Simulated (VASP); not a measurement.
# P (P6/mmm) in VASP: further runs

Runs on P. Level: PBEsol. Tasks: single point.

Everything below comes from runs of VASP 6.6.1. Logs are shortened: lines on timing, memory, paths and dates and some standing lists are left out, and cuts for length are marked.

### Step 1. The cell of the first run

The structure is hexagonal, space group P6/mmm (No. 191). The conventional cell has a = 4.444 Å, b = 4.444 Å, c = 2.519 Å, α = 90.00°, β = 90.00°, γ = 120.00°. P (site symmetry 6/mmm) has 14 P at 2.52 to 2.86 Å within 3.3 Å. Within 3.3 Å of P (site symmetry -6m2) lie 11 P at 2.52 to 2.86 Å.

This isn't the form of P at room conditions, which is orthorhombic.

### Step 2. Single point, PBEsol (14.36 Å³/atom)

INCAR reads:

```
PREC     = Accurate       # precision mode
ENCUT    = 520            # plane-wave cutoff, eV
EDIFF    = 1E-6           # SCF threshold, eV
ISMEAR   = -1             # smearing method
SIGMA    = 0.1            # smearing width, eV
LREAL    = F              # projectors in reciprocal space
LASPH    = T              # aspherical terms in the spheres
NELM     = 100            # most SCF steps
ALGO     = Normal         # electronic algorithm
ISIF     = 2              # what is computed and relaxed
LWAVE    = F              # write WAVECAR
LCHARG   = F              # write CHGCAR
GGA      = PS             # functional
NBANDS   = 14             # bands
```

KPOINTS reads:

```
regular mesh
0
Gamma
  9 9 14
```

POSCAR reads:

```
P
1.0
    4.4443309710      0.0000000000      0.0000000000
   -2.2221654855      3.8489035237      0.0000000000
    0.0000000000      0.0000000000      2.5187273655
P
3
Direct
    0.0000000000      0.0000000000      0.0000000000
    0.3333333333      0.6666666667      0.5000000000
    0.6666666667      0.3333333333      0.5000000000
```

Potentials or basis: VASP PAW PBE potentials, release 64 (P).

Launch:

```console
cat potpaw_PBE.64/P/POTCAR > POTCAR
mpirun -np 1 vasp_std > vasp.out
```

OUTCAR:

```text
PREC = Accurate
   ENCUT = 520
   EDIFF = 1E-6
   ISMEAR = -1
   LREAL = F
   LASPH = T
   NELM = 100
   ISIF = 2
   GGA = PS

 ion  position               nearest neighbor table
   1  0.000  0.000  0.000-   2 2.86   3 2.86   2 2.86   3 2.86   2 2.86   2 2.86   3 2.86   3 2.86
                             3 2.86   3 2.86   2 2.86   2 2.86
   2  0.333  0.667  0.500-   3 2.57   3 2.57   3 2.57   1 2.86   1 2.86   1 2.86   1 2.86   1 2.86
                             1 2.86
   3  0.667  0.333  0.500-   2 2.57   2 2.57   2 2.57   1 2.86   1 2.86   1 2.86   1 2.86   1 2.86
                             1 2.86

  LATTYP: Found a hexagonal cell.
 ALAT       =     4.4443309710
 C/A-ratio  =     0.5667281267

  Lattice vectors:

 A1 = (   4.4443309710,   0.0000000000,   0.0000000000)
 A2 = (  -2.2221654855,   3.8489035237,   0.0000000000)
 A3 = (   0.0000000000,   0.0000000000,   2.5187273655)

Analysis of symmetry for initial positions (statically):
=====================================================================
 Subroutine PRICEL returns:
 Original cell was already a primitive cell.

 Routine SETGRP: Setting up the symmetry group for a
 hexagonal supercell.

 Subroutine GETGRP returns: Found 24 space group operations
 (whereof 24 operations were pure point group operations)
 out of a pool of 24 trial point group operations.

The static configuration has the point symmetry D_6h.

Analysis of symmetry for dynamics (positions and initial velocities):
=====================================================================
 Subroutine PRICEL returns:
 Original cell was already a primitive cell.

 Routine SETGRP: Setting up the symmetry group for a
 hexagonal supercell.

 Subroutine GETGRP returns: Found 24 space group operations
 (whereof 24 operations were pure point group operations)
 out of a pool of 24 trial point group operations.

The dynamic configuration has the point symmetry D_6h.

 Subroutine INISYM returns: Found 24 space group operations
 (whereof 24 operations are pure point group operations),
 and found     1 'primitive' translations

----------------------------------------------------------------------------------------

                                     Primitive cell

  volume of cell :      43.0848

  direct lattice vectors                    reciprocal lattice vectors
     4.444330971  0.000000000  0.000000000     0.225005745  0.129907127  0.000000000
    -2.222165486  3.848903524  0.000000000     0.000000000  0.259814255  0.000000000
     0.000000000  0.000000000  2.518727366     0.000000000  0.000000000  0.397025900

  length of vectors
     4.444330971  4.444330971  2.518727366     0.259814255  0.259814255  0.397025900

  position of ions in fractional coordinates (direct lattice)
     0.000000000  0.000000000  0.000000000
     0.333333333  0.666666667  0.500000000
     0.666666667  0.333333333  0.500000000

  ion indices of the primitive-cell ions
   primitive index   ion index
                 1           1
                 2           2
                 3           3

----------------------------------------------------------------------------------------

 KPOINTS: regular mesh

Automatic generation of k-mesh.
 Grid dimensions read from file:
 generate k-points for:    9    9   14

 Generating k-lattice:

  Cartesian coordinates                     Fractional coordinates (reciprocal lattice)
     0.025000638  0.014434125  0.000000000     0.111111111  0.000000000  0.000000000
     0.000000000  0.028868251  0.000000000     0.000000000  0.111111111  0.000000000
     0.000000000  0.000000000  0.028358993     0.000000000  0.000000000  0.071428571

  Length of vectors
     0.028868251  0.028868251  0.028358993

  Shift w.r.t. Gamma in fractional coordinates (k-lattice)
     0.000000000  0.000000000  0.000000000

 Subroutine IBZKPT returns following result:
 ===========================================

 Found     96 irreducible k-points:

 Following reciprocal coordinates:
            Coordinates               Weight
  0.000000  0.000000  0.000000      1.000000
  0.111111 -0.000000  0.000000      6.000000
  0.222222 -0.000000  0.000000      6.000000
  0.333333  0.000000  0.000000      6.000000
  0.444444 -0.000000  0.000000      6.000000
  0.111111  0.111111  0.000000      6.000000
[... 16 lines left out ...]
  0.333333  0.222222  0.071429     24.000000
  0.333333  0.333333  0.071429      4.000000
 [... further k-points ...]
   k-points           NKPTS =     96   k-points in BZ     NKDIM =     96   number of bands    NBANDS=     14
   number of dos      NEDOS =    301   number of ions     NIONS =      3
   total plane-waves  NPLWV =  25920
   dimension x,y,z NGX =    36 NGY =   36 NGZ =   20
   dimension x,y,z NGXF=    72 NGYF=   72 NGZF=   40
   ions per type =               3
   NGX,Y,Z   is equivalent  to a cutoff of  13.47, 13.47, 13.20 a.u.
   NGXF,Y,Z  is equivalent  to a cutoff of  26.93, 26.93, 26.40 a.u.
 SYSTEM =  unknown system
   PREC   = accura    normal or accurate (medium, high low for compatibility)
   ISTART =      0    job   : 0-new  1-cont  2-samecut
   ICHARG =      2    charge: 1-file 2-atom 10-const
   ISPIN  =      1    spin polarized calculation?
   LNONCOLLINEAR =      F non collinear calculations
   LSORBIT =      F    spin-orbit coupling
   LASPH  =      T    aspherical Exc in radial PAW
   ENCUT  =  520.0 eV  38.22 Ry    6.18 a.u.   8.26  8.26  4.68*2*pi/ulx,y,z
   NELM   =    100;   NELMIN=  2; NELMDL= -5     # of ELM steps
   EDIFF  = 0.1E-05   stopping-criterion for ELM
   LREAL  =      F    real-space projection
   EDIFFG = 0.1E-04   stopping-criterion for IOM
   NSW    =      0    number of steps for IOM
   IBRION =     -1    ionic relax: 0-MD 1-quasi-New 2-CG
   NFREE  =      0    steps in history (QN), initial steepest desc. (CG)
   ISIF   =      2    stress and relaxation
   ISYM   =      2    0-nonsym 1-usesym 2-fastsym
   POTIM  = 0.5000    time-step for ionic-motion
   TEBEG  =    0.0;   TEEND  =   0.0 temperature during run
   PSTRESS=    0.0 pullay stress
   NELECT =      15.0000    total number of electrons
   NUPDOWN=      -1.0000    fix difference up-down
   EMIN   =  10.00;   EMAX   =-10.00  energy-range for DOS
   EFERMI =   0.00;   METHOD = LEGACY
   ISMEAR =    -1;   SIGMA  =   0.10  broadening in eV -4-tet -1-fermi 0-gaus
   EFERMI_NEDOS =   21; number of points for ismear=-14 and -15
   IALGO  =     38    algorithm
   IMIX   =      4    mixing-type and parameters
     AMIX     =   0.40;   BMIX     =  1.00
     AMIX_MAG =   1.60;   BMIX_MAG =  1.00
  volume/ion in A,a.u.               =      14.36        96.92
  Fermi-wavevector in a.u.,A,eV,Ry     =   1.151676  2.176352 18.046197  1.326358
  Thomas-Fermi vector in A             =   2.288332
   LORBIT       =      0    0 simple, 1 ext, 2 COOP (PROOUT), +10 PAW based schemes
   GGA     = PS    functional components
   LHFCALC =     F    Hartree Fock is set to
   AEXX    =    0.0000 exact exchange contribution
   IVDW    =     0    specifies the selected vdW correction
   LEPSILON=     F    determine dielectric tensor
   LRPA    =     F    only Hartree local field effects (RPA)
 non-spin polarized calculation
  energy-cutoff  :      520.00
  volume of cell :       43.08
 maximum number of plane-waves:      1185
 NGX is ok and might be reduce to    36

 number of electron      14.9999999 magnetization

 Free energy of the ion-electron system (eV)
  ---------------------------------------------------
  ext. energy  EPLUGINS =         0.00000000
  ---------------------------------------------------
  free energy    TOTEN  =       -15.62821548 eV

  energy without entropy =      -15.57245547  energy(sigma->0) =      -15.60033548

 E-fermi :   9.8566     XC(G=0): -11.5858

 val. band max:        9.8025975489   @ k =   0.0000   0.0000   0.5000
 cond. band min:       9.8582674571   @ k =   0.1111   0.1111   0.5000
 fundamental gap:      0.0556699082
 Fermi energy:         9.8566018209

 k-point     1 :       0.0000    0.0000    0.0000
  band No.  band energies     occupation
      1      -6.5885      2.00000
      2       0.6849      2.00000
      3       0.7520      2.00000
      4       3.9502      2.00000
      5       3.9502      2.00000
      6       4.2192      2.00000
      7       4.2192      2.00000
      8      13.5685      0.00000
      9      16.2705      0.00000
     10      16.2705      0.00000
     11      16.7904      0.00000
     12      18.1047      0.00000
     13      18.1597      0.00000
     14      21.1289      0.00000

 k-point     2 :       0.1111   -0.0000    0.0000
  band No.  band energies     occupation
      1      -6.4723      2.00000
      2       0.1328      2.00000
      3       0.3907      2.00000
      4       3.1791      2.00000
      5       3.8627      2.00000
      6       5.2059      2.00000
      7       5.6250      2.00000
      8      13.6634      0.00000
      9      15.3607      0.00000
     10      15.9265      0.00000
     11      16.9716      0.00000
     12      17.9451      0.00000
     13      18.0253      0.00000
     14      21.1676      0.00000

 k-point     3 :       0.2222   -0.0000    0.0000
  band No.  band energies     occupation
      1      -6.1246      2.00000
      2      -1.1673      2.00000
      3      -0.1069      2.00000
      4       2.5078      2.00000
      5       4.7805      2.00000
      6       6.5205      2.00000
      7       7.7014      2.00000
      8      13.5794      0.00000
      9      13.9460      0.00000
     10      14.8817      0.00000
     11      17.2556      0.00000
     12      17.4069      0.00000
     13      17.7885      0.00000
     14      20.9306      0.00000
[... 324 lines left out ...]
 k-point    23 :       0.3333    0.2222    0.0714
  band No.  band energies     occupation
      1      -4.2968      2.00000
      2      -3.2885      2.00000
      3      -2.3186      2.00000
      4       4.2758      2.00000
      5       6.1463      2.00000
      6       8.0350      2.00000
      7      11.7465      0.00000
      8      12.1870      0.00000
      9      13.2180      0.00000
     10      13.9659      0.00000
     11      14.8118      0.00000
     12      15.5103      0.00000
     13      17.4978      0.00000
     14      18.4365      0.00000

 k-point    24 :       0.3333    0.3333    0.0714
  band No.  band energies     occupation
      1      -3.4384      2.00000
      2      -3.4384      2.00000
      3      -3.3247      2.00000
      4       5.8251      2.00000
      5       6.1812      2.00000
      6       6.1812      2.00000
      7      12.6836      0.00000
      8      12.6836      0.00000
      9      13.4666      0.00000
     10      14.6137      0.00000
     11      14.8596      0.00000
     12      14.8596      0.00000
     13      17.4367      0.00000
     14      17.5591      0.00000

 [... further k-points ...]

------------------------ aborting loop because EDIFF is reached ----------------------------------------

  FORCE on cell =-STRESS in cart. coord.  units (eV):
  Direction    XX          YY          ZZ          XY          YZ          ZX
  --------------------------------------------------------------------------------------
  -------------------------------------------------------------------------------------
  Total       -1.0077498     -1.0077498     -1.0807258      0.0000000      0.0000000      0.0000000
  in kB      -37.4747481    -37.4747481    -40.1884751      0.0000000      0.0000000      0.0000000
  external PRESSURE =     -38.3793237 kB  Pullay stress =       0.0000000 kB

 VOLUME and BASIS-vectors are now :
 -----------------------------------------------------------------------------
  energy-cutoff  :      520.00
  volume of cell :       43.08
      direct lattice vectors                 reciprocal lattice vectors
     4.444330971  0.000000000  0.000000000     0.225005745  0.129907127  0.000000000
    -2.222165486  3.848903524  0.000000000     0.000000000  0.259814255  0.000000000
     0.000000000  0.000000000  2.518727366     0.000000000  0.000000000  0.397025900

 POSITION                                       TOTAL-FORCE (eV/Angst)
 -----------------------------------------------------------------------------------
      0.00000      0.00000      0.00000         0.000000      0.000000      0.000000
     -0.00000      2.56594      1.25936         0.000000     -0.000000      0.000000
      2.22217      1.28297      1.25936        -0.000000      0.000000      0.000000
 -----------------------------------------------------------------------------------
    total drift:                               -0.000000     -0.000000     -0.000000

  FREE ENERGIE OF THE ION-ELECTRON SYSTEM (eV)
  ---------------------------------------------------
  free  energy   TOTEN  =       -15.6282154812 eV

  energy  without entropy=      -15.5724554716  energy(sigma->0) =      -15.60033548
```

Run time: 26 s. Hardware: 1 thread of Intel Xeon (Emerald Rapids), shared host; peak memory 0.18 GiB.

What came out:

| Property | Result |
| --- | --- |
| Free energy | -15.6282 eV |
| Pressure | -3.8 GPa |
| Band gap on the k mesh | zero (an odd number of electrons rules out a gap without spin polarisation) |

Levels at points of the mesh, in eV from the Fermi level:
| k point | band 6 | band 7 | band 8 | band 9 | band 10 | band 11 |
| --- | --- | --- | --- | --- | --- | --- |
| (0.00, 0.00, 0.00) | -5.64 | -5.64 | 3.71 | 6.41 | 6.41 | 6.93 |
| (0.00, 0.00, 0.50) | -3.28 | -2.62 | -2.62 | -0.71 | -0.71 | -0.05 |

Caveat: the cell stands under tension; the PAW data sets were made with another functional, which shifts forces and pressure a little; an odd number of electrons without spin polarisation forces a metal; a magnetic or distorted state may lie lower.

### Step 3. Single point, PBEsol

This run uses another cell than the first one, of 13.81 Å³/atom.

INCAR reads:

```
PREC = Accurate
ENCUT = 520
EDIFF = 1E-6
ISMEAR = -1
SIGMA = 0.1
LREAL = F
LASPH = T
NELM = 60
ALGO = Normal
ISIF = 2
LWAVE = F
LCHARG = T
GGA = PS
LELF = T
LVHAR = T
NBANDS = 14
```

KPOINTS reads:

```
Automatic mesh
0
Gamma
  8 8 12
```

POSCAR reads:

```
P
1.0
    4.3866058531      0.0000000000      0.0000000000
   -2.1933029266      3.7989121052      0.0000000000
    0.0000000000      0.0000000000      2.4860129176
P
3
Direct
    0.0000000000      0.0000000000      0.0000000000
    0.3333333333      0.6666666667      0.5000000000
    0.6666666667      0.3333333333      0.5000000000
```

Potentials or basis: VASP PAW PBE potentials, release 64 (P).

Launch:

```console
cat potpaw_PBE.64/P/POTCAR > POTCAR
mpirun -np 1 vasp_std > vasp.out
```

Wall time 17 s (1 thread of Intel Xeon 8481C, shared host); peak memory 0.17 GiB.

Results (log left out):

```yaml
Free_energy: -15.6802 eV
Pressure: 0.1 GPa
Band_gap_on_the_k_mesh: zero (an odd number of electrons rules out a gap without spin polarisation)
```

Levels at points of the mesh, in eV from the Fermi level:
```csv
k point,band 6,band 7,band 8,band 9,band 10,band 11
"(0.00, 0.00, 0.00)",-5.81,-5.81,3.97,6.85,6.85,7.04
"(0.50, 0.00, 0.00)",-0.91,0.61,0.98,2.72,5.86,5.89
"(0.00, 0.00, 0.50)",-3.29,-2.63,-2.63,-0.70,-0.70,-0.08
"(0.50, 0.00, 0.50)",-4.57,-3.92,-1.83,2.32,2.93,4.29
```

Caveat: the PAW data sets were made with another functional, which shifts forces and pressure a little; an odd number of electrons without spin polarisation forces a metal; a magnetic or distorted state may lie lower.

### Step 4. Single point, PBEsol (12.70 Å³/atom)

This run uses another cell than the first one, of 12.70 Å³/atom.

INCAR reads:

```
PREC = Accurate
ENCUT = 520
EDIFF = 1E-6
ISMEAR = -1
SIGMA = 0.1
LREAL = F
LASPH = T
NELM = 80
ALGO = Normal
ISIF = 2
LWAVE = F
LCHARG = F
GGA = PS
NBANDS = 14
```

KPOINTS reads:

```
Automatic mesh
0
Gamma
  9 9 14
```

POSCAR reads:

```
P
1.0
    4.2663638378      0.0000000000      0.0000000000
   -2.1331819189      3.6947794653      0.0000000000
    0.0000000000      0.0000000000      2.4178683855
P
3
Direct
    0.0000000000      0.0000000000      0.0000000000
    0.3333333333      0.6666666667      0.5000000000
    0.6666666667      0.3333333333      0.5000000000
```

Launch:

```console
cat potpaw_PBE.64/P/POTCAR > POTCAR
mpirun -np 1 vasp_std > vasp.out
```

Wall time 23 s (1 thread of Intel Xeon Platinum 8259CL at 2.50GHz (Skylake/Cascade Lake), shared host); peak memory 0.16 GiB.

The run converged. Its results:

```
Free energy            : -15.5411 eV
Pressure               : 10.7 GPa
Band gap on the k mesh : zero (an odd number of electrons rules out a gap without spin polarisation)
```

Stress tensor (GPa, compression positive):
```
 9.56  0.00  0.00
 0.00  9.56  0.00
 0.00  0.00 13.05
```

Levels at points of the mesh, in eV from the Fermi level:
```tsv
k point	band 6	band 7	band 8	band 9	band 10	band 11
(0.00, 0.00, 0.00)	-6.49	-6.49	4.21	6.96	7.54	7.54
(0.00, 0.00, 0.50)	-3.34	-2.97	-2.97	-0.96	-0.96	-0.48
```

Caveat: the cell stands under pressure; the PAW data sets were made with another functional, which shifts forces and pressure a little; an odd number of electrons without spin polarisation forces a metal; a magnetic or distorted state may lie lower.

### Step 5. Overview

| cell | k mesh | gap on the mesh (eV) | pressure (GPa) |
| --- | --- | --- | --- |
| a = 4.444, b = 4.444, c = 2.519 Å, angles 90.0, 90.0, 120.0°, 3 atoms | 9 × 9 × 14 | none | -3.8 |
| a = 4.387, b = 4.387, c = 2.486 Å, angles 90.0, 90.0, 120.0°, 3 atoms | 8 × 8 × 12 | none | 0.1 |
| a = 4.266, b = 4.266, c = 2.418 Å, angles 90.0, 90.0, 120.0°, 3 atoms | 9 × 9 × 14 | none | 10.7 |

Alike in all rows: task single point; level PBEsol; potentials or basis VASP PAW PBE potentials, release 64 (P); no spin polarisation; cutoff (eV) 520; smearing fermi-dirac 0.1 eV.

Caveats: the PAW data sets were made with another functional, which shifts forces and pressure a little; an odd number of electrons without spin polarisation forces a metal; a magnetic or distorted state may lie lower; the cell stands under tension (at least some runs); the cell stands under pressure (at least some runs).

Total energies depend on the potentials used, so only differences within one code and one set of settings carry meaning.

The gap in the log of VASP goes by the Fermi energy; the results here count the filled bands.